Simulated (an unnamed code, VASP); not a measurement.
# Two plane-wave programs on HC4

File INCAR:

```
SYSTEM = HC4
PREC = Accurate ; ENCUT = 520
EDIFF = 1E-6 ; ISMEAR = 0
SIGMA = 0.1 ; LREAL = .False.
LASPH = .True. ; NELM = 60
ALGO = Normal ; ISIF = 2
LWAVE = .False. ; LCHARG = .False.
LDIPOL = .True. ; IDIPOL = 3
DIPOL = 0.5 0.5 0.262 ; GGA = PE
IVDW = 12 ; NBANDS = 28
```

KPOINTS

```
regular mesh
0
Gamma
  6 6 1
  0 0 0
```

File POSCAR:

```
HC4
1.0
    4.9314011428      0.0000000001      0.0000000000
   -2.4657005715      4.2707186659      0.0000000000
    0.0000000000      0.0000000000     18.0000000000
C H
8 2
Direct
    0.1666666667      0.3333333333      0.2222222222
    0.1666666667      0.8333333333      0.2222222222
    0.6666666667      0.3333333333      0.2222222222
    0.6666666667      0.8333333333      0.2222222222
    0.3333333333      0.1666666667      0.2222222222
    0.3333333333      0.6666666667      0.2222222222
    0.8333333333      0.1666666667      0.2222222222
    0.8333333333      0.6666666667      0.2222222222
    0.1302565185      0.1302577926      0.4222222222
    0.3697434815      0.3697422074      0.4222222222
```

Input for the unnamed code:

```yaml
crystal:
  lattice:
    - [4.9314011428, 1.0e-10, 0.0]
    - [-2.4657005715, 4.2707186659, 0.0]
    - [0.0, 0.0, 18.0]
  atoms:
    - { symbol: C, position: [0.1666666667, 0.3333333333, 0.2222222222] }
    - { symbol: C, position: [0.1666666667, 0.8333333333, 0.2222222222] }
    - { symbol: C, position: [0.6666666667, 0.3333333333, 0.2222222222] }
    - { symbol: C, position: [0.6666666667, 0.8333333333, 0.2222222222] }
    - { symbol: C, position: [0.3333333333, 0.1666666667, 0.2222222222] }
    - { symbol: C, position: [0.3333333333, 0.6666666667, 0.2222222222] }
    - { symbol: C, position: [0.8333333333, 0.1666666667, 0.2222222222] }
    - { symbol: C, position: [0.8333333333, 0.6666666667, 0.2222222222] }
    - { symbol: H, position: [0.1302565185, 0.1302577926, 0.4222222222] }
    - { symbol: H, position: [0.3697434815, 0.3697422074, 0.4222222222] }
basis:
  ecutwfc: 420
kpoints:
  mp_grid: { grid: [6, 6, 1] }
hamiltonian:
  xc: pbe
  pseudopotentials: { kind: paw, paw: { folder: soft_1 } }
  dispersion: d3bj
scf:
  occupations: { method: gaussian, width: 0.1 }
output:
  forces: true
  eigenvalues: true
efield:
  axis: 3
  dipole_correction: true
  ramp_width: 0.04
```

Alike in both runs: task single point; functional PBE; dispersion D3(BJ); k mesh 6 × 6 × 1; occupations gaussian, width 0.1 eV; no spin polarisation.

|  | VASP | unnamed code |
| --- | --- | --- |
| version | VASP 6.6.1 | unnamed code |
| potentials or method | VASP PAW PBE potentials, release 64 (C, H) | scalar-relativistic, plane waves, PAW |
| plane-wave cutoff (eV) | 520 | 420 |
| valence electrons in the cell | 34 | 34 |

|  | VASP | unnamed code | unnamed code less VASP |
| --- | --- | --- | --- |
| gap on the k mesh at the Fermi level (eV) | none | none | - |
| rms of the force components (eV/Å) | 1.204 | 1.203 | -0.0001 |

Atom by atom the forces differ by 0.000 eV/Å (rms over components). A gap of «none» marks a metal or a gap that the smearing closes. The unnamed code's warnings: structure snapped to symmetry.

Cost of the runs:

- unnamed code: 11 s of wall time on 1 thread of an Arm Neoverse V2, started by `dft run input.yaml --threads 1 --pin off --max-ram 3072MiB --backend cpu --events-out ev --progress --plain --runs-dir out`.

Each time is that of a single run on a host shared with other jobs, which can slow it. A time includes anything else that the run computed. The unnamed code was a development build.
